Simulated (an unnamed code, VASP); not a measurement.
# Gd3Ru in VASP and in the unnamed code

```
Gd Ru
1.0
     5.17284    0.00000    0.00000
    -2.58642    4.47981    0.00000
     0.00000    0.00000    4.19338
Gd Ru
3 1
Cartesian
  2.5864 0.0000 0.0000
  -1.2932 2.2399 0.0000
  1.2932 2.2399 0.0000
  0.0000 0.0000 2.0967
```

Alike in both runs: task relaxation of cell and atoms; functional PBE; k mesh 6 × 6 × 4; occupations gaussian, width 0.1 eV; collinear spin.

|  | VASP | unnamed code |
| --- | --- | --- |
| version | VASP 6.6.1 | unnamed code |
| potentials or method | VASP PAW PBE potentials, release 64 (Gd, Ru_pv) | scalar-relativistic, plane waves, PAW |
| plane-wave cutoff (eV) | 600 | 420 |
| valence electrons in the cell | 68 | 70 |

The unnamed code gave:

* gap on the k mesh at the Fermi level, each at its own relaxed structure (eV): none
* net moment per atom (μB): 5.42
* size of the moment on the site where the two differ most (μB): 7.19
* relaxed volume (Å³/atom): 24.79
* relaxed length of the cell vector where the two differ most in proportion (Å): 6.207

**Question.** Which values does VASP return?

**Answer.** gap on the k mesh at the Fermi level, each at its own relaxed structure (eV): none; net moment per atom (μB): 5.42; size of the moment on the site where the two differ most (μB): 7.00; relaxed volume (Å³/atom): 24.68; relaxed length of the cell vector where the two differ most in proportion (Å): 6.189.

Site moments also hang on the region over which each program counts them. A gap of «none» marks a metal or a gap that the smearing closes. VASP's potentials hold 68 valence electrons a cell and the unnamed code's 70, so a difference there can come from the potentials and not from the codes.

The k mesh is coarse, so the values compare programs but aren't converged. Neither program's run includes spin-orbit coupling.

Run times:

- unnamed code: 230 s of wall time on 1 thread of an Arm Neoverse V2, started by `dft run input.yaml --threads 1 --pin off --max-ram 2560MiB --backend cpu --events-out ev --progress --plain --runs-dir out`.

Each time is that of a single run on a host shared with other jobs, which can slow it. The unnamed code's time covers its whole relaxation, of 14 steps. The unnamed code was a development build. These times show the scale of the cost.
